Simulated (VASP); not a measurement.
**Ta: single point with PBE**

Crystal: Ta.

```
Ta
1.0
    -1.64125    1.64125    1.64125
     1.64125   -1.64125    1.64125
     1.64125    1.64125   -1.64125
Ta
1
Direct
  0.00000 0.00000 0.00000
```

```yaml
Program: VASP 6.6.1
Task: single point
Functional: PBE
Potentials_or_basis: VASP PAW PBE potentials, release 64 (Ta_pv)
Cutoff: 500 eV
k_mesh: 13 × 13 × 13
Occupations: fermi-dirac, width 0.05 eV
Spin: no spin polarisation
Dipole_correction: no
Further_INCAR_settings: ALGO = Normal; EDIFF = 1e-06; NBANDS = 12
```

* Pressure: 7.7 GPa
* Band gap on the k mesh: zero (an odd number of electrons rules out a gap without spin polarisation)

Levels at points of the mesh, in eV from the Fermi level:
```
           k point  band 2  band 3  band 4  band 5  band 6  band 7  band 8  band 9
(0.00, 0.00, 0.00)  -32.97  -32.97   -7.95    0.76    0.76    0.76    4.10    4.10
```

It took 8.1 s on 1 thread of Intel Xeon 8481C (shared host), peak memory 0.15 GiB.

Caveat: the cell stands under pressure; spin-orbit coupling is left out, which moves the levels of the heavy elements.
